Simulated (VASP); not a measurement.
The system is Si3B.

```
Si B
1.0
     4.49415    0.00000    0.00000
     0.00000    4.49415    0.00000
     0.00000    0.00000    4.49415
Si B
6 2
Direct
  0.25000 0.00000 0.50000
  0.50000 0.75000 0.00000
  0.75000 0.00000 0.50000
  0.50000 0.25000 0.00000
  0.00000 0.50000 0.75000
  0.00000 0.50000 0.25000
  0.00000 0.00000 0.00000
  0.50000 0.50000 0.50000
```

The cell was generated, and may not be a known phase.

| Item | Value |
| --- | --- |
| Program | VASP 6.6.1 |
| Task | relaxation of cell and atoms |
| Functional | PBE |
| Potentials or basis | VASP PAW PBE potentials, release 64 (Si, B) |
| Cutoff | 500 eV |
| k mesh | 4 × 4 × 4 |
| Occupations | gaussian, width 0.1 eV |
| Spin | no spin polarisation |

At the start: pressure 12.4 GPa; volume 11.35 Å³/atom.

Question: Where does the relaxation end?

Answer: Over 3 steps the energy falls by 45.3 meV/atom and the volume is 12.62 Å³/atom (+11.2 %); space group Pm-3n (No. 223, to 0.1 Å) before and after.

Step by step:
```tsv
step	energy change (eV)	largest force (eV/Å)	pressure (GPa)	volume (Å³)
1	0.0000	0.0000	12.39	90.77
2	-0.3526	0.0000	-1.59	102.79
3	-0.3621	0.0000	-0.03	100.95
```

Final structure:
```xyz
8
Lattice="4.6563 0.0000 0.0000 0.0000 4.6563 0.0000 0.0000 0.0000 4.6563" Properties=species:S:1:pos:R:3 pbc="T T T"
Si    1.1641    0.0000    2.3281
Si    2.3281    3.4922    0.0000
Si    3.4922    0.0000    2.3281
Si    2.3281    1.1641    0.0000
Si    0.0000    2.3281    3.4922
Si    0.0000    2.3281    1.1641
B     0.0000    0.0000    0.0000
B     2.3281    2.3281    2.3281
```

Timing: the PBE cell relaxation behind this (8 atoms in its input) needed 26 s on one MPI rank of Intel Xeon 8481C. Launch command: `mpirun -np 1 vasp_std > vasp.out`. The host was shared with other jobs.
